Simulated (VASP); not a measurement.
# Cu in VASP: further runs, part 2 of 2

VASP 6.6.1.

### Step 5. Single point, LDA

This run uses another cell than the first one, of 40.26 Å³/atom, 1.188 times its volume.

Contents of INCAR:

```
SYSTEM = Cu
  PREC = Accurate
  ENCUT = 520
  EDIFF = 1E-6
  ISMEAR = -1
  SIGMA = 0.08
  LREAL = .False.
  LASPH = .True.
  NELM = 80
  ALGO = Normal
  ISIF = 2
  LWAVE = .False.
  LCHARG = .False.
  LDIPOL = .True.
  IDIPOL = 3
  DIPOL = 0.5 0.5 0.500
  NBANDS = 24
```

Contents of KPOINTS:

```
Automatic mesh
0
Gamma
  15 15 1
  0 0 0
```

Contents of POSCAR:

```
Cu
1.0
    2.4874897871      0.0000000000      0.0000000000
    0.0000000000      2.4874897871      0.0000000000
    0.0000000000      0.0000000000     19.5178000000
Cu
3
Direct
    0.0000000000      0.0000000000      0.4122684683
    0.5000000000      0.5000000000      0.4999998093
    0.0000000000      0.0000000000      0.5877317224
```

Started as:

```sh
cat potpaw_LDA.64/Cu/POTCAR > POTCAR
mpirun -np 1 vasp_std > vasp.out
```

Wall time 62 s (1 thread of Intel Xeon 6975P-C (Granite Rapids), shared host); peak memory 0.23 GiB.

Results (log left out):

* Free energy: -12.6107 eV
* Largest force: 0.047 eV/Å

Forces in eV/Å, atoms in the order of the input:
```
Cu   0.000  0.000 -0.047
Cu   0.000  0.000  0.000
Cu   0.000  0.000  0.047
```

Levels at points of the mesh, in eV from the Fermi level:
| k point | band 14 | band 15 | band 16 | band 17 | band 18 | band 19 | band 20 | band 21 |
| --- | --- | --- | --- | --- | --- | --- | --- | --- |
| (0.00, 0.00, 0.00) | -1.60 | -1.49 | -1.49 | -1.48 | -0.99 | 1.18 | 4.65 | 5.16 |

### Step 6. Single point, LDA

This run uses another cell than the first one, of 40.26 Å³/atom, 1.188 times its volume.

Contents of INCAR:

```
PREC     = Accurate       # precision mode
ENCUT    = 520            # plane-wave cutoff, eV
EDIFF    = 1E-7           # SCF threshold, eV
ISMEAR   = -1             # smearing method
SIGMA    = 0.08           # smearing width, eV
LREAL    = F              # projectors in reciprocal space
LASPH    = T              # aspherical terms in the spheres
NELM     = 80             # most SCF steps
ALGO     = Normal         # electronic algorithm
ISIF     = 2              # what is computed and relaxed
LWAVE    = F              # write WAVECAR
LCHARG   = F              # write CHGCAR
LDIPOL   = T            
IDIPOL   = 3            
DIPOL    = 0.5 0.5 0.500
EFIELD   = -0.1         
NBANDS   = 24             # bands
```

Contents of KPOINTS:

```
regular mesh
0
Gamma
  15 15 1
```

POSCAR is that of step 5.

Potentials or basis: VASP PAW LDA potentials, release 64 (Cu).

Started as:

```sh
cat potpaw_LDA.64/Cu/POTCAR > POTCAR
mpirun -np 1 vasp_std > vasp.out
```

OUTCAR:

```text
PREC = Accurate
   ENCUT = 520
   EDIFF = 1E-7
   ISMEAR = -1
   LREAL = F
   LASPH = T
   NELM = 80
   ISIF = 2

 ion  position               nearest neighbor table
   1  0.000  0.000  0.412-   2 2.45   2 2.45   2 2.45   2 2.45
   2  0.500  0.500  0.500-   1 2.45   1 2.45   1 2.45   1 2.45   3 2.45   3 2.45   3 2.45   3 2.45

   3  0.000  0.000  0.588-   2 2.45   2 2.45   2 2.45   2 2.45

  LATTYP: Found a simple tetragonal cell.
 ALAT       =     2.4874897871
 C/A-ratio  =     7.8463839736

  Lattice vectors:
[... 846 lines left out ...]
  Direction    XX          YY          ZZ          XY          YZ          ZX
  --------------------------------------------------------------------------------------
  -------------------------------------------------------------------------------------
  Total       -1.4445043     -1.4445043      0.1423454      0.0000000      0.0000000      0.0000000
  in kB      -19.1635486    -19.1635486      1.8884284      0.0000000      0.0000000      0.0000000
  external PRESSURE =     -12.1462230 kB  Pullay stress =       0.0000000 kB

 VOLUME and BASIS-vectors are now :
 -----------------------------------------------------------------------------
  energy-cutoff  :      520.00
  volume of cell :      120.77
      direct lattice vectors                 reciprocal lattice vectors
     2.487489787  0.000000000  0.000000000     0.402011701  0.000000000  0.000000000
     0.000000000  2.487489787  0.000000000     0.000000000  0.402011701  0.000000000
     0.000000000  0.000000000 19.517800000     0.000000000  0.000000000  0.051235283

 POSITION                                       TOTAL-FORCE (eV/Angst)
 -----------------------------------------------------------------------------------
      0.00000      0.00000      8.04657        -0.000000      0.000000     -0.049505
      1.24374      1.24374      9.75890         0.000000      0.000000      0.003974
      0.00000      0.00000     11.47123        -0.000000      0.000000      0.045531
 -----------------------------------------------------------------------------------
    total drift:                               -0.000000      0.000000     -0.000032

  FREE ENERGIE OF THE ION-ELECTRON SYSTEM (eV)
  ---------------------------------------------------
  free  energy   TOTEN  =       -12.6118345264 eV

  energy  without entropy=      -12.5916269983  energy(sigma->0) =      -12.60173076

 vacuum level on the upper side and lower side of the slab         4.271         3.013
```

OSZICAR:

```text
N       E                     dE             d eps       ncg     rms          rms(c)
DAV:   1     0.255607943432E+03    0.25561E+03   -0.13861E+04  1728   0.155E+03
DAV:   2     0.689926191549E+00   -0.25492E+03   -0.24098E+03  1744   0.314E+02
DAV:   3    -0.147951531123E+02   -0.15485E+02   -0.14941E+02  2064   0.126E+02
[... 18 lines left out ...]
DAV:  22    -0.126118330722E+02   -0.59643E-05   -0.52775E-07  1432   0.106E-02    0.251E-04
DAV:  23    -0.126118341017E+02   -0.10295E-05   -0.68154E-08  1424   0.411E-03    0.306E-04
DAV:  24    -0.126118343757E+02   -0.27404E-06   -0.23712E-08  1328   0.518E-03    0.975E-05
DAV:  25    -0.126118345009E+02   -0.12516E-06   -0.96667E-09  1344   0.183E-03    0.652E-05
DAV:  26    -0.126118345264E+02   -0.25489E-07   -0.33007E-09  1416   0.113E-03
   1 F= -.12611835E+02 E0= -.12601731E+02  d E =-.202075E-01
```

Wall time 74 s (1 thread of Intel Xeon 6975P-C (Granite Rapids), shared host); peak memory 0.23 GiB.

Results:

| Item | Value |
| --- | --- |
| Free energy | -12.6118 eV |
| Largest force | 0.050 eV/Å |

Forces on the atoms (eV/Å):
```
Cu   0.000  0.000 -0.050
Cu   0.000  0.000  0.004
Cu   0.000  0.000  0.046
```

Levels at points of the mesh, in eV from the Fermi level:
| k point | band 14 | band 15 | band 16 | band 17 | band 18 | band 19 | band 20 | band 21 |
| --- | --- | --- | --- | --- | --- | --- | --- | --- |
| (0.00, 0.00, 0.00) | -1.60 | -1.49 | -1.49 | -1.48 | -0.99 | 1.18 | 4.52 | 5.26 |

### Step 7. Summary

| cell | electric field (eV/Å) | gap on the mesh (eV) | largest force (eV/Å) |
| --- | --- | --- | --- |
| a = 2.487, b = 2.487, c = 16.425 Å, 3 atoms | - | none | 0.05 |
| a = 2.487, b = 2.487, c = 19.518 Å, 3 atoms | - | none | 0.05 |
| a = 2.487, b = 2.487, c = 19.518 Å, 3 atoms | 0.1 | none | 0.05 |

Alike in all rows: task single point; level LDA; potentials or basis VASP PAW LDA potentials, release 64 (Cu); no spin polarisation; k mesh 15 × 15 × 1; cutoff (eV) 520; smearing fermi-dirac 0.08 eV.

Absolute energies hang on the potentials; compare differences alone.
